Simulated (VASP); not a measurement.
FeO:

```xyz
2
Lattice="0.0000 2.1554 2.1554 2.1554 0.0000 2.1554 2.1554 2.1554 0.0000" Properties=species:S:1:pos:R:3 pbc="T T T"
Fe    0.0000    0.0000    0.0000
O     2.1554    2.1554    2.1554
```

Base run:

* Program: VASP 6.6.1
* Functional: PBE
* Potentials or basis: VASP PAW PBE potentials, release 64 (Fe, O)
* Cutoff: 600 eV
* k mesh: 16 × 16 × 16
* Occupations: fermi-dirac, width 0.02 eV
* Spin: collinear spin, ferromagnetic start
* Starting moments: [3.0, 0.0] μB

Its results: band gap on the k mesh zero (filled and empty bands overlap); pressure -0.4 GPa.

Question: The run is repeated on the same cell with these changes: spin from collinear spin, ferromagnetic start to no spin polarisation; further incar settings from ALGO = Normal; EDIFF = 1e-06; NBANDS = 18 to ALGO = Normal; EDIFF = 1e-06; NBANDS = 14. What comes out?

Answer: Band gap on the k mesh zero (bands 7 and 8 overlap by 0.82 eV); pressure -26.0 GPa.

Caveats: semilocal functionals often make such compounds metallic where correlation or magnetic order opens a gap, which also shifts bond lengths; a cell with one magnetic atom can't hold antiferromagnetic order, which such compounds often take (at least some runs); the cell stands under tension (at least some runs).

Timing: of two timed runs behind this (PBE single point; inputs of 2 atoms), the shorter took 30 s of wall time and the longer 86 s, on one MPI rank of Intel Xeon (Emerald Rapids). Launch command: `mpirun -np 1 vasp_std > vasp.out`. The hosts were shared with other jobs.
